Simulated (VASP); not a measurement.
# MnS (Fm-3m) in VASP: notebook, part 2 of 2

VASP 6.6.1. Earlier steps stand in the parts before.

## 3. Single point, PBE+U, collinear spin, ferromagnetic start

The input, INCAR:

```
SYSTEM = MnS
ALGO = Normal ; EDIFF = 1E-6
ENCUT = 500 ; GGA = PE
GGA_COMPAT = .False. ; ISIF = 2
ISMEAR = -1 ; ISPIN = 2
LASPH = .True. ; LCHARG = .True.
LDAU = .True. ; LDAUJ = 0 0
LDAUL = 2 -1 ; LDAUPRINT = 1
LDAUTYPE = 2 ; LDAUU = 2 0
LELF = .True. ; LMAXMIX = 4
LORBIT = 11 ; LREAL = .False.
LVHAR = .True. ; LWAVE = .False.
MAGMOM = 5.2 0 ; NBANDS = 20
NELM = 200 ; PREC = Accurate
SIGMA = 0.1
```

The input, KPOINTS:

```
k-points
0
Gamma
  7 7 7
  0 0 0
```

The input, POSCAR:

```
MnS
1.0
    0.0000000000      2.6045000000      2.6045000000
    2.6045000000      0.0000000000      2.6045000000
    2.6045000000      2.6045000000      0.0000000000
Mn S
1 1
Direct
    0.0000000000      0.0000000000      0.0000000000
    0.5000000000      0.5000000000      0.5000000000
```

Potentials or basis: VASP PAW PBE potentials, release 64 (Mn_pv, S).

Run with:

```console
$ cat potpaw_PBE.64/Mn_pv/POTCAR potpaw_PBE.64/S/POTCAR > POTCAR
$ mpirun -np 1 vasp_std > vasp.out
```

OUTCAR:

```text
SYSTEM = MnS
   EDIFF = 1E-6
   ENCUT = 500
   GGA = PE
   ISIF = 2
   ISMEAR = -1
   ISPIN = 2
   LASPH = .True.
   LORBIT = 11
   LREAL = .False.
   NELM = 200
   PREC = Accurate

 ion  position               nearest neighbor table
   1  0.000  0.000  0.000-   2 2.60   2 2.60   2 2.60   2 2.60   2 2.60   2 2.60
   2  0.500  0.500  0.500-   1 2.60   1 2.60   1 2.60   1 2.60   1 2.60   1 2.60

  LATTYP: Found a face centered cubic cell.
 ALAT       =     5.2090000000

  Lattice vectors:

 A1 = (   0.0000000000,   2.6045000000,   2.6045000000)
 A2 = (   2.6045000000,   0.0000000000,   2.6045000000)
 A3 = (   2.6045000000,   2.6045000000,   0.0000000000)

Analysis of symmetry for initial positions (statically):
=====================================================================
 Subroutine PRICEL returns:
 Original cell was already a primitive cell.

 Routine SETGRP: Setting up the symmetry group for a
 face centered cubic supercell.

 Subroutine GETGRP returns: Found 48 space group operations
 (whereof 48 operations were pure point group operations)
 out of a pool of 48 trial point group operations.

The static configuration has the point symmetry O_h .

Analysis of symmetry for dynamics (positions and initial velocities):
=====================================================================
 Subroutine PRICEL returns:
 Original cell was already a primitive cell.

 Routine SETGRP: Setting up the symmetry group for a
 face centered cubic supercell.

 Subroutine GETGRP returns: Found 48 space group operations
 (whereof 48 operations were pure point group operations)
 out of a pool of 48 trial point group operations.

The dynamic configuration has the point symmetry O_h .

Analysis of structural, dynamic, and magnetic symmetry:
=====================================================================
 Subroutine PRICEL returns:
 Original cell was already a primitive cell.

 Routine SETGRP: Setting up the symmetry group for a
 face centered cubic supercell.
[... 178 lines left out ...]
  ext. energy  EPLUGINS =         0.00000000
  ---------------------------------------------------
  free energy    TOTEN  =       -13.44174430 eV

  energy without entropy =      -13.43219328  energy(sigma->0) =      -13.43696879

 E-fermi :   6.7569     XC(G=0): -10.6137

 val. band max:        6.6164592738   @ k =  -0.2857   0.1429   0.0000
 cond. band min:       6.9234283477   @ k =   0.2857   0.2857   0.0000
 fundamental gap:      0.3069690739
 Fermi energy:         6.7569465499

 spin component 1

 k-point     1 :       0.0000    0.0000    0.0000
  band No.  band energies     occupation
      1     -44.2093      1.00000
      2     -44.2093      1.00000
      3     -44.2093      1.00000
      4      -7.8169      1.00000
      5       2.3737      1.00000
      6       2.3737      1.00000
[... 436 lines left out ...]
      6       1.1246      1.00000
[... 12 lines left out ...]
     19      22.0826      0.00000
     20      23.3438      0.00000
 Fermi energy:         6.7569465499

 spin component 2

 k-point     1 :       0.0000    0.0000    0.0000
  band No.  band energies     occupation
      1     -39.4214      1.00000
      2     -39.4214      1.00000
      3     -39.4214      1.00000
      4      -7.5069      1.00000
      5       5.1268      1.00000
      6       5.1268      1.00000
[... 449 lines left out ...]
     19      22.7213      0.00000
     20      24.1858      0.00000

------------------------ aborting loop because EDIFF is reached ----------------------------------------

  FORCE on cell =-STRESS in cart. coord.  units (eV):
  Direction    XX          YY          ZZ          XY          YZ          ZX
  --------------------------------------------------------------------------------------
  -------------------------------------------------------------------------------------
  Total        0.4170422      0.4170422      0.4170422      0.0000000     -0.0000000      0.0000000
  in kB       18.9098227     18.9098227     18.9098227      0.0000000     -0.0000000      0.0000000
  external PRESSURE =      18.9098227 kB  Pullay stress =       0.0000000 kB

 VOLUME and BASIS-vectors are now :
 -----------------------------------------------------------------------------
  energy-cutoff  :      500.00
  volume of cell :       35.33
      direct lattice vectors                 reciprocal lattice vectors
     0.000000000  2.604500000  2.604500000    -0.191975427  0.191975427  0.191975427
     2.604500000  0.000000000  2.604500000     0.191975427 -0.191975427  0.191975427
     2.604500000  2.604500000  0.000000000     0.191975427  0.191975427 -0.191975427

 POSITION                                       TOTAL-FORCE (eV/Angst)
 -----------------------------------------------------------------------------------
      0.00000      0.00000      0.00000         0.000000      0.000000      0.000000
      2.60450      2.60450      2.60450         0.000000      0.000000     -0.000000
 -----------------------------------------------------------------------------------
    total drift:                               -0.000000      0.000000      0.000000

  FREE ENERGIE OF THE ION-ELECTRON SYSTEM (eV)
  ---------------------------------------------------
  free  energy   TOTEN  =       -13.4417442954 eV

  energy  without entropy=      -13.4321932794  energy(sigma->0) =      -13.43696879

 total charge

# of ion       s       p       d       tot
------------------------------------------
    1        0.217   6.168   4.902  11.288
    2        1.323   2.443   0.000   3.766
--------------------------------------------------
tot          1.540   8.611   4.902  15.054

 magnetization (x)

# of ion       s       p       d       tot
------------------------------------------
    1        0.050   0.039   4.402   4.491
    2        0.024   0.087   0.000   0.112
--------------------------------------------------
tot          0.074   0.126   4.402   4.603
```

OSZICAR:

```text
N       E                     dE             d eps       ncg     rms          rms(c)
DAV:   1     0.156816602403E+03    0.15682E+03   -0.10057E+04  1600   0.972E+02
DAV:   2    -0.601626983193E+01   -0.16283E+03   -0.15279E+03  1660   0.282E+02
DAV:   3    -0.138804513382E+02   -0.78642E+01   -0.77750E+01  1876   0.678E+01
DAV:   4    -0.139730963745E+02   -0.92645E-01   -0.92592E-01  1796   0.752E+00
DAV:   5    -0.139744401011E+02   -0.13437E-02   -0.13437E-02  1820   0.946E-01    0.118E+01
DAV:   6    -0.131796365657E+02    0.79480E+00   -0.37891E+00  1796   0.232E+01    0.105E+01
DAV:   7    -0.133910379190E+02   -0.21140E+00   -0.52524E-01  1760   0.555E+00    0.636E+00
DAV:   8    -0.134335519524E+02   -0.42514E-01   -0.87256E-02  1744   0.292E+00    0.310E+00
DAV:   9    -0.134362127177E+02   -0.26608E-02   -0.94552E-03  1736   0.108E+00    0.473E-01
DAV:  10    -0.134408254223E+02   -0.46127E-02   -0.17039E-03  1740   0.458E-01    0.243E-01
DAV:  11    -0.134416884723E+02   -0.86305E-03   -0.19165E-04  1772   0.139E-01    0.110E-01
DAV:  12    -0.134417320984E+02   -0.43626E-04   -0.35583E-05  1756   0.414E-02    0.682E-02
DAV:  13    -0.134417438350E+02   -0.11737E-04   -0.10090E-05  1736   0.246E-02    0.271E-02
DAV:  14    -0.134417442954E+02   -0.46045E-06   -0.55057E-06  1684   0.174E-02
   1 F= -.13441744E+02 E0= -.13436969E+02  d E =-.955102E-02  mag=     4.9528
```

It took 60 s on 1 thread of Intel Xeon (Emerald Rapids), shared host; peak memory 0.18 GiB.

What came out:

```
Free energy                                           : -13.4417 eV
Pressure                                              : 1.9 GPa
Net moment                                            : 4.95 μB per cell
Site moments                                          : Mn +4.49; S +0.11 μB
Valence electrons inside the program's atomic spheres : Mn 11.29; S 3.77
```

Levels at points of the mesh, in eV from the Fermi level:
Spin up:
```csv
k point,band 9,band 10,band 11,band 12,band 13,band 14,band 15,band 16
"(0.00, 0.00, 0.00)",-4.33,-1.85,-1.85,-1.85,1.64,8.34,8.34,8.34
```
Spin down:
```tsv
k point	band 5	band 6	band 7	band 8	band 9	band 10
(0.00, 0.00, 0.00)	-1.63	-1.63	-1.63	1.00	1.00	1.00
```

Eigenvalues of the final occupation matrices:
| site | spin | trace | eigenvalues |
| --- | --- | --- | --- |
| site 1 d | 1 | 4.67 | 0.93 0.93 0.93 0.94 0.94 |
| site 1 d | 2 | 0.26 | 0.02 0.02 0.02 0.09 0.09 |

Caveat: a cell with one magnetic atom can't hold antiferromagnetic order, which such compounds often take.

## 4. Single point, PBE+U, collinear spin, ferromagnetic start

The input, INCAR:

```
SYSTEM = MnS
ALGO = Normal ; EDIFF = 1E-6
ENCUT = 500 ; GGA = PE
GGA_COMPAT = .FALSE. ; ISIF = 2
ISMEAR = -1 ; ISPIN = 2
LASPH = .TRUE. ; LCHARG = .FALSE.
LDAU = .TRUE. ; LDAUJ = 0 0
LDAUL = 2 -1 ; LDAUPRINT = 1
LDAUTYPE = 2 ; LDAUU = 8 0
LMAXMIX = 4 ; LORBIT = 11
LREAL = .FALSE. ; LWAVE = .FALSE.
MAGMOM = 5.2 0 ; NBANDS = 20
NELM = 200 ; PREC = Accurate
SIGMA = 0.1
```

The input, KPOINTS:

```
k-points
0
G
  7 7 7
  0 0 0
```

POSCAR is that of step 3.

Run with:

```console
$ cat potpaw_PBE.64/Mn_pv/POTCAR potpaw_PBE.64/S/POTCAR > POTCAR
$ mpirun -np 1 vasp_std > vasp.out
```

Run time: 42 s. Hardware: 1 thread of Intel Xeon 8481C, shared host; peak memory 0.18 GiB.

It converged, with:

- Free energy: -12.1570 eV
- Pressure: 6.9 GPa
- Band gap on the k mesh: 1.69 eV (least direct gap 3.29 eV)
- Net moment: 5.00 μB per cell
- Site moments: Mn +4.71; S +0.03 μB
- Valence electrons inside the program's atomic spheres: Mn 11.29; S 3.81

Levels at points of the mesh, in eV from the valence-band top:
Spin up:
| k point | band 8 | band 9 | band 10 | band 11 | band 12 | band 13 | band 14 | band 15 | band 16 | band 17 |
| --- | --- | --- | --- | --- | --- | --- | --- | --- | --- | --- |
| (0.00, 0.00, 0.00) | -6.17 | -6.17 | -0.92 | -0.92 | -0.92 | 2.48 | 8.66 | 8.66 | 8.66 | 11.27 |
Spin down:
```
           k point  band 3  band 4  band 5  band 6  band 7  band 8  band 9  band 10  band 11  band 12
(0.00, 0.00, 0.00)  -45.29  -13.45   -0.81   -0.81   -0.81    3.54    3.81     3.81     3.81     4.03
```

Eigenvalues of the final occupation matrices:
```tsv
site	spin	trace	eigenvalues
site 1 d	1	4.78	0.95 0.95 0.95 0.97 0.97
site 1 d	2	0.13	0.01 0.01 0.01 0.05 0.05
```

Caveat: the cell stands under pressure; an odd mesh through Γ misses points on the zone boundary, where band edges can lie; a cell with one magnetic atom can't hold antiferromagnetic order, which such compounds often take. The state reached can hang on the start; a lower one may exist.

## 5. The runs side by side

| U | gap on the mesh (eV) | pressure (GPa) | moment (μB) |
| --- | --- | --- | --- |
| Mn d U = 4.0 eV | 0.68 | 4.2 | 5.00 |
| Mn d U = 2.0 eV | none | 1.9 | 4.95 |
| Mn d U = 8.0 eV | 1.69 | 6.9 | 5.00 |

Alike in all rows: task single point; level PBE+U; potentials or basis VASP PAW PBE potentials, release 64 (Mn_pv, S); spin collinear, ferromagnetic start; cell as given; k mesh 7 × 7 × 7; cutoff (eV) 500; smearing fermi-dirac 0.1 eV.

Caveats: a cell with one magnetic atom can't hold antiferromagnetic order, which such compounds often take; the cell stands under pressure (at least some runs); an odd mesh through Γ misses points on the zone boundary, where band edges can lie (at least some runs).

Absolute energies hang on the potentials; compare differences alone.

The gap in the log of VASP goes by the Fermi energy; the results here count the filled bands.